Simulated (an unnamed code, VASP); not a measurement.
**One calculation of Zr3PdSe4, two programs**

```
Zr Pd Se
1.0
     2.47741    1.43034    8.23554
    -2.47741    1.43034    8.23554
     0.00000   -2.86067    8.23554
Zr Pd Se
3 1 4
Direct
  0.24777 0.24777 0.24777
  0.75223 0.75223 0.75223
  0.50000 0.50000 0.50000
  0.00000 0.00000 0.00000
  0.61896 0.61896 0.61896
  0.12903 0.12903 0.12903
  0.87098 0.87098 0.87098
  0.38104 0.38104 0.38104
```

Change from the starting cell: species swapped into the Mn3Ni4Sn type (R-3m, No. 166).

Alike in both runs: task relaxation of cell and atoms; functional PBE; k mesh 3 × 3 × 3; occupations gaussian, width 0.15 eV; no spin polarisation.

```csv
,VASP,unnamed code
version,VASP 6.6.1,unnamed code
potentials or method,"VASP PAW PBE potentials, release 64 (Zr_sv, Pd, Se)","scalar-relativistic, plane waves, PAW"
plane-wave cutoff (eV),600,420
valence electrons in the cell,70,118
```

The unnamed code gave:

* gap on the k mesh at the Fermi level, each at its own relaxed structure (eV): 0.29
* relaxed volume (Å³/atom): 18.82
* relaxed length of the cell vector where the two differ most in proportion (Å): 8.226

Estimate VASP's values.

gap on the k mesh at the Fermi level, each at its own relaxed structure (eV): 0.29; relaxed volume (Å³/atom): 18.81; relaxed length of the cell vector where the two differ most in proportion (Å): 8.215.

VASP's potentials hold 70 valence electrons a cell and the unnamed code's 118, so a difference there can come from the potentials and not from the codes.

The k mesh is coarse, so the values compare programs but aren't converged.

Time and hardware:

|  | VASP | unnamed code |
| --- | --- | --- |
| wall time | not given | 23 s |
| run on | 1 core | 1 thread |
| processor | Intel Xeon Platinum 8488C (Sapphire Rapids) | Arm Neoverse V2 |
| launch command | `mpirun -np 1 vasp_std > vasp.out` | `dft run input.yaml --threads 1 --pin off --max-ram 2560MiB --backend cpu --events-out ev --progress --plain --runs-dir out` |

Each run was timed once on a host shared with other jobs, which can slow it. The unnamed code's time covers its whole relaxation, of 5 steps. The unnamed code was a development build. These times show the scale of the cost.
